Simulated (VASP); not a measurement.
Input of a VASP 6.6.1 run:

File INCAR:

```
  PREC = Accurate
  ENCUT = 520
  EDIFF = 1E-6
  ISMEAR = -1
  SIGMA = 0.01
  LREAL = F
  LASPH = T
  NELM = 120
  ALGO = Normal
  ISIF = 2
  LWAVE = F
  LCHARG = T
  GGA = PE
  LELF = T
  LVHAR = T
  NBANDS = 84
  GGA_COMPAT = F
```

Contents of KPOINTS:

```
Automatic mesh
0
Gamma
  1 1 1
```

File POSCAR:

```
Si8CO16
1.0
    0.0000000000      5.0813926900      7.0944098900
    5.0813926900      0.0000000000      7.0944098900
    5.0813926900      5.0813926900      0.0000000000
Si O C
8 16 1
Direct
    0.2425877743      0.2429056005      0.4402746242
    0.7563638273      0.7362323385      0.9407785756
    0.1006299900      0.6517078482      0.0889867270
    0.5733597423      0.1442297512      0.6219743660
    0.4125916880      0.8235309968      0.3540237338
    0.9173110500      0.3209290766      0.8687553995
    0.0016971484     -0.0115816915      0.2760639077
    0.5403299715      0.4381894695      0.7595550016
    0.0690778010      0.2477620821      0.6493307580
    0.5595701595      0.7643179645      0.1296336108
    0.4798245598      0.2814714583      0.7885308682
    1.0083776618      0.8156391628      0.2332750474
    0.4027170397      0.2519739173      0.4896566218
    0.8998381244      0.7659773815      0.9899794091
    0.1885378546      0.8719628941      0.3911217348
    0.6922888939      0.3747102106      0.9007905026
    0.0292115293      0.1340804171      0.0588316563
    0.5276110781      0.6159791747      0.5333506166
    0.3818227984      0.0203709068      0.3742770022
    0.9009374787      0.5127527584      0.8788413244
    0.3061718238      0.6070247775      0.9091469632
    0.7772299920      0.1441289514      0.4441516997
    0.1395245571      0.4371823239      0.2524276342
    0.6612357583      0.9054750989      0.7333476625
   -0.2147424469      0.3193920248      0.5089820563
```

Potentials or basis: VASP PAW PBE potentials, release 64 (Si, O, C).

The run is started by

```bash
$ cat potpaw_PBE.64/Si/POTCAR potpaw_PBE.64/O/POTCAR potpaw_PBE.64/C/POTCAR > POTCAR
$ mpirun -np 1 vasp_gam > vasp.out
```

Q: Estimate the pressure.

A: -0.4 GPa.

Q: Estimate the largest force.

A: 0.069 eV/Å.

Stress tensor (GPa, compression positive):
```
-3.90  0.37  1.50
 0.37  1.82 -0.34
 1.50 -0.34  0.92
```

Caveat: the k points lie up to 0.98 Å⁻¹ apart, too coarse for converged energies, forces and pressures.

Timing: the PBE single point behind this (25 atoms in its input) took 91 s of wall time on one MPI rank of Intel Xeon 8481C. The host was shared with other jobs.
